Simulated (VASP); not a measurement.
# Si3Ni (Pm-3m) in VASP: single point with PBEsol

Aim: the single point of Si3Ni with PBEsol.

All numbers are computed with VASP 6.6.1; they aren't measurements. Logs are shortened: lines on timing, memory, paths and dates and some standing lists are left out, and cuts for length are marked.

## 1. The cell of the first run

It takes space group Pm-3m (No. 221, cubic). Conventional cell: a = 3.683 Å, b = 3.683 Å, c = 3.683 Å, α = 90.00°, β = 90.00°, γ = 90.00°. Si (site symmetry 4/mmm) has 8 Si at 2.60 Å and 4 Ni at 2.60 Å within 3.4 Å. Within 3.4 Å of Ni (site symmetry m-3m) lie 12 Si at 2.60 Å.

## 2. Single point, PBEsol, collinear spin, ferromagnetic start

File INCAR:

```
PREC     = Accurate       # precision mode
ENCUT    = 600            # plane-wave cutoff, eV
EDIFF    = 1E-6           # SCF threshold, eV
ISMEAR   = 0              # smearing method
SIGMA    = 0.1            # smearing width, eV
LREAL    = F              # projectors in reciprocal space
LASPH    = T              # aspherical terms in the spheres
NELM     = 200            # most SCF steps
ALGO     = Normal         # electronic algorithm
ISIF     = 2              # what is computed and relaxed
LWAVE    = F              # write WAVECAR
LCHARG   = F              # write CHGCAR
ISPIN    = 2              # spin polarisation
MAGMOM   = 0 0 0 1        # initial moments
LORBIT   = 11             # projections on sites
LMAXMIX  = 4              # l up to which the mixer works
GGA      = PS             # functional
NBANDS   = 23             # bands
GGA_COMPAT= F
```

File KPOINTS:

```
Automatic mesh
0
Gamma
  6 6 6
```

File POSCAR:

```
Si3Ni
1.0
    3.6826300168      0.0000000000      0.0000000000
    0.0000000000      3.6826300168      0.0000000000
    0.0000000000      0.0000000000      3.6826300168
Si Ni
3 1
Direct
    0.0000000000      0.5000000000      0.5000000000
    0.5000000000      0.0000000000      0.5000000000
    0.5000000000      0.5000000000      0.0000000000
    0.0000000000      0.0000000000      0.0000000000
```

Potentials or basis: VASP PAW PBE potentials, release 64 (Si, Ni).

On the command line:

```
> cat potpaw_PBE.64/Si/POTCAR potpaw_PBE.64/Ni/POTCAR > POTCAR
> mpirun -np 1 vasp_std > vasp.out
```

OUTCAR:

```text
PREC = Accurate
   ENCUT = 600
   EDIFF = 1E-6
   ISMEAR = 0
   LREAL = F
   LASPH = T
   NELM = 200
   ISIF = 2
   ISPIN = 2
   LORBIT = 11
   GGA = PS

 ion  position               nearest neighbor table
   1  0.000  0.500  0.500-   2 2.60   3 2.60   4 2.60   3 2.60   4 2.60   2 2.60   4 2.60   4 2.60
                             2 2.60   3 2.60   3 2.60   2 2.60
   2  0.500  0.000  0.500-   1 2.60   3 2.60   4 2.60   3 2.60   4 2.60   1 2.60   3 2.60   3 2.60
                             1 2.60   4 2.60   4 2.60   1 2.60
   3  0.500  0.500  0.000-   1 2.60   2 2.60   4 2.60   1 2.60   2 2.60   2 2.60   4 2.60   2 2.60
                             1 2.60   4 2.60   1 2.60   4 2.60
   4  0.000  0.000  0.000-   1 2.60   2 2.60   3 2.60   1 2.60   2 2.60   1 2.60   3 2.60   1 2.60
                             2 2.60   3 2.60   2 2.60   3 2.60

  LATTYP: Found a simple cubic cell.
 ALAT       =     3.6826300168

  Lattice vectors:

 A1 = (   3.6826300168,   0.0000000000,   0.0000000000)
 A2 = (   0.0000000000,   3.6826300168,   0.0000000000)
 A3 = (   0.0000000000,   0.0000000000,   3.6826300168)

Analysis of symmetry for initial positions (statically):
=====================================================================
 Subroutine PRICEL returns:
 Original cell was already a primitive cell.

 Routine SETGRP: Setting up the symmetry group for a
 simple cubic supercell.

 Subroutine GETGRP returns: Found 48 space group operations
 (whereof 48 operations were pure point group operations)
 out of a pool of 48 trial point group operations.

The static configuration has the point symmetry O_h .

Analysis of symmetry for dynamics (positions and initial velocities):
=====================================================================
 Subroutine PRICEL returns:
 Original cell was already a primitive cell.

 Routine SETGRP: Setting up the symmetry group for a
 simple cubic supercell.

 Subroutine GETGRP returns: Found 48 space group operations
 (whereof 48 operations were pure point group operations)
 out of a pool of 48 trial point group operations.

The dynamic configuration has the point symmetry O_h .

Analysis of structural, dynamic, and magnetic symmetry:
=====================================================================
 Subroutine PRICEL returns:
 Original cell was already a primitive cell.

 Routine SETGRP: Setting up the symmetry group for a
 simple cubic supercell.

 Subroutine GETGRP returns: Found 48 space group operations
 (whereof 48 operations were pure point group operations)
 out of a pool of 48 trial point group operations.

The overall configuration has the point symmetry O_h .

 Subroutine INISYM returns: Found 48 space group operations
 (whereof 48 operations are pure point group operations),
 and found     1 'primitive' translations

----------------------------------------------------------------------------------------

                                     Primitive cell

  volume of cell :      49.9430

  direct lattice vectors                    reciprocal lattice vectors
     3.682630017  0.000000000  0.000000000     0.271545063  0.000000000  0.000000000
     0.000000000  3.682630017  0.000000000     0.000000000  0.271545063  0.000000000
     0.000000000  0.000000000  3.682630017     0.000000000  0.000000000  0.271545063

  length of vectors
     3.682630017  3.682630017  3.682630017     0.271545063  0.271545063  0.271545063

  position of ions in fractional coordinates (direct lattice)
     0.000000000  0.500000000  0.500000000
     0.500000000  0.000000000  0.500000000
     0.500000000  0.500000000  0.000000000
     0.000000000  0.000000000  0.000000000

  ion indices of the primitive-cell ions
   primitive index   ion index
                 1           1
                 2           2
                 3           3
                 4           4

----------------------------------------------------------------------------------------

 KPOINTS: Automatic mesh

Automatic generation of k-mesh.
 Grid dimensions read from file:
 generate k-points for:    6    6    6

 Generating k-lattice:

  Cartesian coordinates                     Fractional coordinates (reciprocal lattice)
     0.045257511  0.000000000  0.000000000     0.166666667  0.000000000  0.000000000
     0.000000000  0.045257511  0.000000000     0.000000000  0.166666667  0.000000000
     0.000000000  0.000000000  0.045257511     0.000000000  0.000000000  0.166666667

  Length of vectors
     0.045257511  0.045257511  0.045257511

  Shift w.r.t. Gamma in fractional coordinates (k-lattice)
     0.000000000  0.000000000  0.000000000

 Subroutine IBZKPT returns following result:
 ===========================================

 Found     20 irreducible k-points:

 Following reciprocal coordinates:
            Coordinates               Weight
  0.000000  0.000000  0.000000      1.000000
  0.166667  0.000000  0.000000      6.000000
  0.333333  0.000000  0.000000      6.000000
  0.500000  0.000000  0.000000      3.000000
  0.166667  0.166667  0.000000     12.000000
  0.333333  0.166667  0.000000     24.000000
[... 12 lines left out ...]
  0.500000  0.500000  0.333333      6.000000
  0.500000  0.500000  0.500000      1.000000
   k-points           NKPTS =     20   k-points in BZ     NKDIM =     20   number of bands    NBANDS=     23
   number of dos      NEDOS =    301   number of ions     NIONS =      4
   total plane-waves  NPLWV =  27000
   dimension x,y,z NGX =    30 NGY =   30 NGZ =   30
   dimension x,y,z NGXF=    60 NGYF=   60 NGZF=   60
   ions per type =               3   1
   NGX,Y,Z   is equivalent  to a cutoff of  13.54, 13.54, 13.54 a.u.
   NGXF,Y,Z  is equivalent  to a cutoff of  27.09, 27.09, 27.09 a.u.
 SYSTEM =  unknown system
   PREC   = accura    normal or accurate (medium, high low for compatibility)
   ISTART =      0    job   : 0-new  1-cont  2-samecut
   ICHARG =      2    charge: 1-file 2-atom 10-const
   ISPIN  =      2    spin polarized calculation?
   LNONCOLLINEAR =      F non collinear calculations
   LSORBIT =      F    spin-orbit coupling
   LASPH  =      T    aspherical Exc in radial PAW
   ENCUT  =  600.0 eV  44.10 Ry    6.64 a.u.   7.36  7.36  7.36*2*pi/ulx,y,z
   NELM   =    200;   NELMIN=  2; NELMDL= -5     # of ELM steps
   EDIFF  = 0.1E-05   stopping-criterion for ELM
   LREAL  =      F    real-space projection
   EDIFFG = 0.1E-04   stopping-criterion for IOM
   NSW    =      0    number of steps for IOM
   IBRION =     -1    ionic relax: 0-MD 1-quasi-New 2-CG
   NFREE  =      0    steps in history (QN), initial steepest desc. (CG)
   ISIF   =      2    stress and relaxation
   ISYM   =      2    0-nonsym 1-usesym 2-fastsym
   POTIM  = 0.5000    time-step for ionic-motion
   TEBEG  =    0.0;   TEEND  =   0.0 temperature during run
   PSTRESS=    0.0 pullay stress
   NELECT =      22.0000    total number of electrons
   NUPDOWN=      -1.0000    fix difference up-down
   EMIN   =  10.00;   EMAX   =-10.00  energy-range for DOS
   EFERMI =   0.00;   METHOD = LEGACY
   ISMEAR =     0;   SIGMA  =   0.10  broadening in eV -4-tet -1-fermi 0-gaus
   EFERMI_NEDOS =   21; number of points for ismear=-14 and -15
   IALGO  =     38    algorithm
   IMIX   =      4    mixing-type and parameters
     AMIX     =   0.40;   BMIX     =  1.00
     AMIX_MAG =   1.60;   BMIX_MAG =  1.00
  volume/ion in A,a.u.               =      12.49        84.26
  Fermi-wavevector in a.u.,A,eV,Ry     =   1.245635  2.353910 21.110905  1.551608
  Thomas-Fermi vector in A             =   2.379849
   LORBIT       =     11    0 simple, 1 ext, 2 COOP (PROOUT), +10 PAW based schemes
   GGA     = PS    functional components
   LHFCALC =     F    Hartree Fock is set to
   AEXX    =    0.0000 exact exchange contribution
   IVDW    =     0    specifies the selected vdW correction
   LEPSILON=     F    determine dielectric tensor
   LRPA    =     F    only Hartree local field effects (RPA)
 spin polarized calculation
 Gauss-broadening in eV      SIGMA  =   0.10
  energy-cutoff  :      600.00
  volume of cell :       49.94
 maximum number of plane-waves:      1743
 NGX is ok and might be reduce to    30

 number of electron      21.9999991 magnetization      -0.0099457

 number of electron      21.9999991 magnetization       0.0002283

 Free energy of the ion-electron system (eV)
  ---------------------------------------------------
  ext. energy  EPLUGINS =         0.00000000
  ---------------------------------------------------
  free energy    TOTEN  =       -22.91345712 eV

  energy without entropy =      -22.90564428  energy(sigma->0) =      -22.90955070

 E-fermi :  11.1204     XC(G=0): -12.0466

 val. band max:       11.0728041788   @ k =   0.0000   0.0000   0.0000
 cond. band min:      11.1253468804   @ k =   0.3333   0.3333   0.0000
 fundamental gap:      0.0525427016
 Fermi energy:        11.1204065367

 spin component 1

 k-point     1 :       0.0000    0.0000    0.0000
  band No.  band energies     occupation
      1      -3.4445      1.00000
      2       5.9974      1.00000
      3       5.9974      1.00000
      4       6.4124      1.00000
      5       6.4124      1.00000
      6       6.4124      1.00000
[... 493 lines left out ...]
      6       5.0628      1.00000
[... 15 lines left out ...]
     22      23.9976      0.00000
     23      23.9976      0.00000
 Fermi energy:        11.1204065367

 spin component 2

 k-point     1 :       0.0000    0.0000    0.0000
  band No.  band energies     occupation
      1      -3.4445      1.00000
      2       5.9975      1.00000
      3       5.9975      1.00000
      4       6.4124      1.00000
      5       6.4124      1.00000
      6       6.4124      1.00000
[... 509 lines left out ...]
     22      23.9977      0.00000
     23      23.9977      0.00000

------------------------ aborting loop because EDIFF is reached ----------------------------------------

  FORCE on cell =-STRESS in cart. coord.  units (eV):
  Direction    XX          YY          ZZ          XY          YZ          ZX
  --------------------------------------------------------------------------------------
  -------------------------------------------------------------------------------------
  Total        0.2047956      0.2047956      0.2047956      0.0000000      0.0000000      0.0000000
  in kB        6.5698710      6.5698710      6.5698710      0.0000000      0.0000000      0.0000000
  external PRESSURE =       6.5698710 kB  Pullay stress =       0.0000000 kB

 VOLUME and BASIS-vectors are now :
 -----------------------------------------------------------------------------
  energy-cutoff  :      600.00
  volume of cell :       49.94
      direct lattice vectors                 reciprocal lattice vectors
     3.682630017  0.000000000  0.000000000     0.271545063  0.000000000  0.000000000
     0.000000000  3.682630017  0.000000000     0.000000000  0.271545063  0.000000000
     0.000000000  0.000000000  3.682630017     0.000000000  0.000000000  0.271545063

 POSITION                                       TOTAL-FORCE (eV/Angst)
 -----------------------------------------------------------------------------------
      0.00000      1.84132      1.84132         0.000000      0.000000      0.000000
      1.84132      0.00000      1.84132         0.000000      0.000000      0.000000
      1.84132      1.84132      0.00000         0.000000      0.000000      0.000000
      0.00000      0.00000      0.00000         0.000000      0.000000      0.000000
 -----------------------------------------------------------------------------------
    total drift:                                0.000000     -0.000000      0.000000

  FREE ENERGIE OF THE ION-ELECTRON SYSTEM (eV)
  ---------------------------------------------------
  free  energy   TOTEN  =       -22.9134571190 eV

  energy  without entropy=      -22.9056442802  energy(sigma->0) =      -22.90955070

 total charge

# of ion       s       p       d       tot
------------------------------------------
    1        0.799   0.769   0.000   1.568
    2        0.799   0.769   0.000   1.568
    3        0.799   0.769   0.000   1.568
    4        0.474   0.472   8.468   9.414
--------------------------------------------------
tot          2.872   2.778   8.468  14.118

 magnetization (x)

# of ion       s       p       d       tot
------------------------------------------
    1        0.000  -0.000   0.000   0.000
    2        0.000  -0.000   0.000   0.000
    3        0.000  -0.000   0.000   0.000
    4        0.000   0.000   0.000   0.000
--------------------------------------------------
tot          0.000   0.000   0.000   0.000
```

Run time: 62 s. Hardware: 1 thread of Intel Xeon (Emerald Rapids), shared host; peak memory 0.2 GiB.

What came out:

```
Free energy                                           : -22.9135 eV
Pressure                                              : 0.7 GPa
Band gap on the k mesh                                : zero (filled and empty bands overlap)
Net moment                                            : 0.00 μB per cell
Valence electrons inside the program's atomic spheres : Si 1.57; Ni 9.41
```

Levels at points of the mesh, in eV from the Fermi level:
Spin up:
```csv
k point,band 9,band 10,band 11,band 12,band 13,band 14
"(0.00, 0.00, 0.00)",-2.33,-1.05,-0.05,-0.05,4.17,4.17
"(0.50, 0.00, 0.00)",-1.31,-1.31,-0.52,-0.25,-0.25,2.18
"(0.50, 0.50, 0.00)",-1.88,-0.84,1.71,1.87,1.87,2.11
"(0.50, 0.50, 0.50)",-1.84,-1.84,-0.98,-0.98,-0.98,10.18
```
Spin down:
| k point | band 8 | band 9 | band 10 | band 11 | band 12 | band 13 | band 14 | band 15 |
| --- | --- | --- | --- | --- | --- | --- | --- | --- |
| (0.00, 0.00, 0.00) | -2.33 | -2.33 | -1.05 | -0.05 | -0.05 | 4.17 | 4.17 | 4.17 |
| (0.50, 0.00, 0.00) | -1.67 | -1.31 | -1.31 | -0.52 | -0.25 | -0.25 | 2.18 | 2.37 |
| (0.50, 0.50, 0.00) | -1.94 | -1.88 | -0.84 | 1.71 | 1.87 | 1.87 | 2.11 | 2.11 |
| (0.50, 0.50, 0.50) | -2.23 | -1.84 | -1.84 | -0.98 | -0.98 | -0.98 | 10.18 | 10.18 |

Caveat: the moments typed at the start vanished in this run; the PAW data sets were made with another functional, which shifts forces and pressure a little.

The gap in the log of VASP goes by the Fermi energy; the results here count the filled bands.